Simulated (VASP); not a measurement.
# YZr31O63 (a cell with a defect) in VASP: single point with PBE

Aim: the single point of YZr31O63 (a cell with a defect) with PBE.

All numbers are computed with VASP 6.6.1; they aren't measurements. Logs are shortened: lines on timing, memory, paths and dates and some standing lists are left out, and cuts for length are marked.

### 1 The cell of the first run

The cell holds a defect, 95 atoms: a = 10.280 Å, b = 10.280 Å, c = 10.280 Å, α = 90.00°, β = 90.00°, γ = 90.00°.

### 2 Single point, PBE

INCAR reads:

```
ALGO = Normal
EDIFF = 1E-6
ENCUT = 520
GGA = PE
GGA_COMPAT = False
ISIF = 2
ISMEAR = 0
LASPH = True
LCHARG = False
LREAL = Auto
LWAVE = False
NBANDS = 434
NELECT = 760.0
NELM = 120
PREC = Accurate
SIGMA = 0.02
```

KPOINTS reads:

```
k-points
0
Gamma
  1 1 1
```

POSCAR reads:

```
YZr31O63
1.0
   10.2800000000      0.0000000000      0.0000000000
    0.0000000000     10.2800000000      0.0000000000
    0.0000000000      0.0000000000     10.2800000000
Zr Y O
31 1 63
Direct
    0.5083444553     -0.0015661479     -0.0025535019
    0.7529899805      0.2613555447     -0.0034280156
    0.0087189689     -0.0004713035     -0.0125547665
    0.2431293774      0.2504873541      0.0029796693
    0.5002483463      0.4982388132      0.0083071012
    0.7569919261      0.7543776265     -0.0049436770
    0.2623741245     -0.0038400778      0.2654079767
    0.4817509728      0.2588403696      0.2423388132
    0.7541337549      0.5086195525      0.2377031128
    0.4960904669     -0.0167155642      0.5170191634
    0.7614927043      0.2574015564      0.5075300584
    0.7571192607      0.0029842412      0.7480940661
    0.0106261673      0.5132398833      0.0092890078
    0.2687885214      0.7557862840      0.0002778210
   -0.0091811284      0.2540810311      0.2431080739
    0.2450572957      0.5104893969      0.2565542802
    0.5055246109      0.7489644942      0.2528603113
    0.0005428016      0.0044820039      0.4967892023
    0.2408692607      0.2528614786      0.4905188716
    0.4971740272      0.4855375486      0.4977967899
    0.7549204280      0.7601945525      0.5105515564
    0.2538866732     -0.0070810311      0.7480728599
    0.4939831712      0.2557114786      0.7591397860
    0.7476166342      0.5046148833      0.7474951362
    0.0092965953      0.7714255837      0.2402427043
   -0.0158772374      0.5095453307      0.4891670233
    0.2393923152      0.7438876459      0.5013370623
   -0.0047671206      0.2559957198      0.7625756809
    0.2423652724      0.4863837549      0.7458646887
    0.4952377432      0.7354466926      0.7449347276
    0.0085376459      0.7412925097      0.7556272374
    0.7537106031     -0.0069897860      0.2458337549
    0.8736340467      0.3973225681      0.1003511673
    0.8717576848      0.1240272374      0.3936430934
    0.0831691634      0.1567630350      0.0819692607
    0.3725757782      0.3832639105      0.1088415370
    0.6394699416      0.6126526265      0.0905207198
    0.8831714008      0.8884944553      0.1013114786
    0.3965019455      0.1180567121      0.3998069066
    0.6025652724      0.3232544747      0.4012189689
    0.8425735409      0.6147968872      0.3979412451
    0.6537089494      0.1009509728      0.5745611868
    0.8811569066      0.3864429961      0.6111404669
    0.8750541829      0.1223685798      0.8935446498
    0.1311483463      0.6441790856      0.1035576848
    0.3785908560      0.8886947471      0.1125193580
    0.1101969844      0.3781523346      0.4019407588
    0.3555059339      0.6110405642      0.4098179961
    0.6257316148      0.8705722763      0.3961676070
    0.1629972763      0.0933827821      0.5849329767
    0.3810482490      0.3507179961      0.6035904669
    0.6259424125      0.6146026265      0.5919369650
    0.8692315175      0.8918446498      0.6055616732
    0.3773849222      0.1280067121      0.9121170233
    0.6190901751      0.3961805447      0.8909595331
    0.8878615759      0.6217206226      0.8960600195
    0.1340035019      0.8796911479      0.3954122568
    0.1248953307      0.6055624514      0.6038214008
    0.3717103113      0.8539734436      0.6098917315
    0.1149885214      0.3814598249      0.8975419261
    0.3941775292      0.6319380350      0.9038384241
    0.6540687743      0.9053305447      0.9028998054
    0.1417657588      0.8781290856      0.8965684825
    0.8602150778      0.3741706226      0.3546949416
    0.1065930934      0.6314591440      0.3532790856
    0.1373285992      0.3461902724      0.6500647860
    0.3566367704      0.3731964008      0.3554120623
    0.5929713035      0.5886423152      0.3364842412
    0.8870081712      0.8645292802      0.3651761673
    0.1234298638      0.1312343385      0.3428616732
    0.6328084630      0.3653920233      0.6480043774
    0.8756570039      0.6380467899      0.6445310311
    0.1254530156      0.8599941634      0.6475439689
    0.8603121595      0.3682678988      0.8557691634
    0.1431732490      0.6278496109      0.8542821984
    0.1208274319      0.3909587549      0.1532041829
    0.3792095331      0.8637029183      0.3637655642
    0.5844921206      0.1074471790      0.1479403696
    0.3824264591      0.5988750973      0.6541841440
    0.6241612840      0.8665120623      0.6544422179
    0.8971351167      0.1330314202      0.6427977626
    0.3666979572      0.3734335603      0.8590159533
    0.6485493191      0.6530550584      0.8414834630
    0.8900005837      0.8730090467      0.8494347276
    0.1315179961      0.1256290856      0.8416358949
    0.6243986381      0.3652806420      0.1430916342
    0.8801272374      0.6424247082      0.1494563230
    0.1283716926      0.9005359922      0.1450382296
    0.4110447471      0.0956344358      0.6683985409
    0.3924832685      0.8739752918      0.8579746109
    0.6303740272      0.1438336576      0.8591029183
    0.3744178988      0.6331466926      0.1530056420
    0.6283892023      0.8500054475      0.1374353113
    0.8412681907      0.1583994163      0.1452841440
    0.3272293774      0.1498344358      0.1599907588
```

Potentials or basis: VASP PAW PBE potentials, release 64 (Zr_sv, Y_sv, O).

Run with:

```console
> cat potpaw_PBE.64/Zr_sv/POTCAR potpaw_PBE.64/Y_sv/POTCAR potpaw_PBE.64/O/POTCAR > POTCAR
> mpirun -np 1 vasp_gam > vasp.out
```

OUTCAR:

```text
EDIFF = 1E-6
   ENCUT = 520
   GGA = PE
   ISIF = 2
   ISMEAR = 0
   LASPH = True
   LREAL = Auto
   NELECT = 760.0
   NELM = 120
   PREC = Accurate

 ion  position               nearest neighbor table
   1  0.508  0.998  0.997-  62 2.03  78 2.06  54 2.09  46 2.11  90 2.26  91 2.41  93 2.43  14 3.51
                             6 3.58  32 3.59  23 3.61  12 3.62  22 3.66  17 3.67   8 3.68   2 3.69
   2  0.753  0.261  0.997-  94 2.07  74 2.13  33 2.15  44 2.18  55 2.23  91 2.25  86 2.27  78 2.82
                            28 3.46  15 3.52   9 3.55   5 3.56  24 3.58  23 3.61  12 3.69   1 3.69
   3  0.009  1.000  0.987-  35 2.04  63 2.07  38 2.08  44 2.10  88 2.27  84 2.28  85 2.35  94 2.87
                            25 3.50  28 3.51  22 3.52   4 3.53  31 3.57  12 3.57   6 3.61  14 3.67
   4  0.243  0.250  0.003-  35 2.07  54 2.09  95 2.10  60 2.17  36 2.20  82 2.32  85 2.39  76 2.46
                             8 3.48   3 3.53  28 3.55  15 3.58  29 3.59  23 3.60  13 3.61   5 3.67
   5  0.500  0.498  0.008-  55 2.01  37 2.04  36 2.05  61 2.06  86 2.33  92 2.41  82 2.43  83 2.79
                             8 3.45   9 3.52  14 3.56   2 3.56  23 3.58  17 3.60  30 3.64  16 3.66
   6  0.757  0.754  0.995-  62 2.10  37 2.13  56 2.17  38 2.19  83 2.20  93 2.20  87 2.33  84 2.37
                             9 3.55  32 3.56  31 3.57   1 3.58  13 3.60  12 3.60   3 3.61  24 3.62
   7  0.262  0.996  0.265-  95 2.03  77 2.08  88 2.10  70 2.15  57 2.23  46 2.26  39 2.32  25 3.49
                            19 3.52   8 3.53  10 3.53  27 3.56  17 3.57  18 3.59  14 3.68   1 3.74
   8  0.482  0.259  0.242-  67 2.09  86 2.09  78 2.12  95 2.12  40 2.16  36 2.19  39 2.34   5 3.45
                             4 3.48  20 3.51   7 3.53  16 3.55  19 3.56   1 3.68   2 3.76   9 3.80
   9  0.754  0.509  0.238-  87 2.10  68 2.11  64 2.13  41 2.18  33 2.19  37 2.20  86 2.21  26 3.50
[... 101 lines left out ...]
  87  0.880  0.642  0.149-   9 2.10  25 2.10   6 2.33  13 2.37
  88  0.128  0.901  0.145-  25 2.05   7 2.10   3 2.27  14 2.55
  89  0.411  0.096  0.668-  23 2.07  22 2.10  10 2.13
  90  0.392  0.874  0.858-  30 2.12  22 2.19   1 2.26  14 2.29
  91  0.630  0.144  0.859-  23 2.08   2 2.25  12 2.26   1 2.41
  92  0.374  0.633  0.153-  17 2.07  16 2.12  14 2.29   5 2.41
  93  0.628  0.850  0.137-  17 2.02   6 2.20  32 2.25   1 2.43
  94  0.841  0.158  0.145-   2 2.07  15 2.08  32 2.18   3 2.87
  95  0.327  0.150  0.160-   7 2.03   4 2.10   8 2.12

  LATTYP: Found a simple cubic cell.
 ALAT       =    10.2800000000

  Lattice vectors:

 A1 = (  10.2800000000,   0.0000000000,   0.0000000000)
 A2 = (   0.0000000000,  10.2800000000,   0.0000000000)
 A3 = (   0.0000000000,   0.0000000000,  10.2800000000)

Analysis of symmetry for initial positions (statically):
=====================================================================
 Subroutine PRICEL returns:
 Original cell was already a primitive cell.

 Routine SETGRP: Setting up the symmetry group for a
 simple cubic supercell.
[... 294 lines left out ...]
   EFERMI =   0.00;   METHOD = LEGACY
   ISMEAR =     0;   SIGMA  =   0.02  broadening in eV -4-tet -1-fermi 0-gaus
   EFERMI_NEDOS =   21; number of points for ismear=-14 and -15
   IALGO  =     38    algorithm
   IMIX   =      4    mixing-type and parameters
     AMIX     =   0.40;   BMIX     =  1.00
     AMIX_MAG =   1.60;   BMIX_MAG =  1.00
  volume/ion in A,a.u.               =      11.44        77.17
  Fermi-wavevector in a.u.,A,eV,Ry     =   1.453292  2.746324 28.736293  2.112058
  Thomas-Fermi vector in A             =   2.570575
   LORBIT       =      0    0 simple, 1 ext, 2 COOP (PROOUT), +10 PAW based schemes
   GGA     = PE    functional components
   LHFCALC =     F    Hartree Fock is set to
   AEXX    =    0.0000 exact exchange contribution
   IVDW    =     0    specifies the selected vdW correction
   LEPSILON=     F    determine dielectric tensor
   LRPA    =     F    only Hartree local field effects (RPA)
 non-spin polarized calculation
 Gauss-broadening in eV      SIGMA  =   0.02
  energy-cutoff  :      520.00
  volume of cell :     1086.37
 maximum number of plane-waves:     14640
 NGX is ok and might be reduce to    80
   NGX = 39   NGY = 39   NGZ = 39

 number of electron     760.0000015 magnetization

 Free energy of the ion-electron system (eV)
  ---------------------------------------------------
  ext. energy  EPLUGINS =         0.00000000
  ---------------------------------------------------
  free energy    TOTEN  =      -913.91049669 eV

  energy without entropy =     -913.91049669  energy(sigma->0) =     -913.91049669

 E-fermi :   6.4739     XC(G=0): -11.5427

 val. band max:        6.3241792270   @ k =   0.0000   0.0000   0.0000
 cond. band min:      10.2381026877   @ k =   0.0000   0.0000   0.0000
 fundamental gap:      3.9139234607
 Fermi energy:         6.4738730038

 k-point     1 :       0.0000    0.0000    0.0000
  band No.  band energies     occupation
      1     -41.4617      2.00000
      2     -41.4554      2.00000
      3     -41.4542      2.00000
      4     -41.4140      2.00000
      5     -41.3771      2.00000
      6     -41.3712      2.00000
[... 384 lines left out ...]
    391      10.6036      0.00000
    392      10.6392      0.00000
 [bands above 392 left out]

------------------------ aborting loop because EDIFF is reached ----------------------------------------

  FORCE on cell =-STRESS in cart. coord.  units (eV):
  Direction    XX          YY          ZZ          XY          YZ          ZX
  --------------------------------------------------------------------------------------
  -------------------------------------------------------------------------------------
  Total       10.8122877     11.4285066     37.7330507     -0.3523696     -1.9091176     -2.5233030
  in kB       15.9458924     16.8546881     55.6484609     -0.5196725     -2.8155544     -3.7213511
  external PRESSURE =      29.4830138 kB  Pullay stress =       0.0000000 kB

 VOLUME and BASIS-vectors are now :
 -----------------------------------------------------------------------------
  energy-cutoff  :      520.00
  volume of cell :     1086.37
      direct lattice vectors                 reciprocal lattice vectors
    10.280000000  0.000000000  0.000000000     0.097276265  0.000000000  0.000000000
     0.000000000 10.280000000  0.000000000     0.000000000  0.097276265  0.000000000
     0.000000000  0.000000000 10.280000000     0.000000000  0.000000000  0.097276265

 POSITION                                       TOTAL-FORCE (eV/Angst)
 -----------------------------------------------------------------------------------
      5.22578     10.26390     10.25375         0.016942      0.017412     -0.012202
      7.74074      2.68673     10.24476        -0.011387     -0.013229     -0.023634
      0.08963     10.27516     10.15094         0.005599     -0.031334      0.011219
      2.49937      2.57501      0.03063         0.011673      0.016923      0.000470
      5.14255      5.12189      0.08540        -0.035592      0.009507      0.023732
      7.78188      7.75500     10.22918        -0.005876     -0.026836      0.020141
[... 87 lines left out ...]
      8.64824      1.62835      1.49352        -0.009396     -0.009057      0.018226
      3.36392      1.54030      1.64471        -0.043114      0.016535     -0.005793
 -----------------------------------------------------------------------------------
    total drift:                                0.017030     -0.009783     -0.006045

  FREE ENERGIE OF THE ION-ELECTRON SYSTEM (eV)
  ---------------------------------------------------
  free  energy   TOTEN  =      -913.9104966935 eV

  energy  without entropy=     -913.9104966935  energy(sigma->0) =     -913.91049669
```

Run time: 31 min. Hardware: 1 thread of Intel Xeon 8259CL, shared host; peak memory 1.1 GiB.

Results:

* Free energy: -913.9105 eV
* Largest force: 0.105 eV/Å

Forces in eV/Å, atoms in the order of the input:
```
Zr   0.017  0.017 -0.012
Zr  -0.011 -0.013 -0.024
Zr   0.006 -0.031  0.011
Zr   0.012  0.017  0.000
Zr  -0.036  0.010  0.024
Zr  -0.006 -0.027  0.020
Zr  -0.003 -0.008 -0.009
Zr   0.024 -0.001 -0.017
Zr  -0.012  0.001  0.007
Zr  -0.005 -0.004  0.003
Zr  -0.003  0.018 -0.001
Zr  -0.020  0.008  0.016
Zr   0.020  0.001  0.000
Zr   0.009  0.019 -0.003
Zr   0.001 -0.014  0.016
Zr  -0.009 -0.034 -0.003
Zr  -0.011  0.006  0.036
Zr  -0.011  0.005 -0.006
Zr  -0.004 -0.012 -0.019
Zr   0.021 -0.029 -0.020
Zr  -0.013  0.001 -0.005
Zr   0.001  0.002  0.006
Zr   0.020 -0.002 -0.021
Zr  -0.010 -0.009  0.005
Zr  -0.019 -0.015  0.018
Zr  -0.013 -0.005  0.009
Zr  -0.015  0.002  0.042
Zr   0.016  0.012 -0.004
Zr  -0.020  0.007  0.005
Zr  -0.014  0.011  0.019
Zr  -0.013 -0.002 -0.013
Y   -0.012  0.004 -0.018
O   -0.004 -0.008  0.009
O   -0.014  0.014 -0.012
O   -0.015  0.015  0.026
O    0.001 -0.005  0.005
O    0.026 -0.009  0.003
O   -0.015  0.007  0.020
O    0.034  0.011 -0.016
O   -0.008 -0.025 -0.023
O   -0.006  0.013 -0.012
O   -0.014  0.005  0.026
O    0.007 -0.003  0.024
O    0.018  0.007  0.011
O    0.009  0.014  0.023
O   -0.010  0.001  0.030
O    0.013  0.006 -0.010
O    0.018 -0.012  0.002
O    0.006  0.036  0.000
O    0.001 -0.007  0.030
O    0.000  0.004  0.005
O   -0.003  0.017  0.014
O   -0.006  0.006  0.031
O    0.027  0.009 -0.004
O    0.021 -0.014 -0.050
O   -0.017  0.003 -0.020
O   -0.011 -0.007 -0.012
O    0.003  0.003 -0.002
O   -0.002 -0.009  0.018
O   -0.006  0.002 -0.011
O    0.005  0.011 -0.011
O    0.005 -0.019 -0.006
O   -0.005  0.003  0.002
O    0.010  0.006  0.003
O    0.009 -0.009  0.011
O    0.000 -0.014 -0.018
O    0.005  0.007  0.017
O    0.003 -0.009  0.014
O   -0.018  0.018  0.012
O   -0.008 -0.013  0.009
O   -0.041  0.019 -0.033
O   -0.009  0.001 -0.013
O   -0.008  0.006 -0.014
O   -0.023 -0.011  0.022
O   -0.004 -0.009  0.024
O    0.013  0.000 -0.016
O    0.012 -0.023  0.009
O    0.023  0.002 -0.103
O    0.003 -0.015 -0.012
O    0.009  0.017  0.012
O    0.000 -0.019 -0.012
O   -0.004  0.017  0.012
O   -0.002  0.004  0.029
O    0.001  0.010  0.011
O    0.028  0.018  0.015
O    0.006 -0.014 -0.015
O    0.007 -0.004 -0.006
O    0.017  0.006 -0.027
O   -0.012  0.025 -0.018
O   -0.001  0.013  0.019
O    0.054 -0.029 -0.075
O    0.009  0.010 -0.023
O    0.028 -0.020  0.000
O   -0.009 -0.009  0.018
O   -0.043  0.017 -0.006
```

Caveat: the k points lie up to 0.61 Å⁻¹ apart; the cell carries a net charge on a neutralising background, which shifts energy and pressure; the cell is charged against a uniform background, so pressure and absolute levels hang on convention.
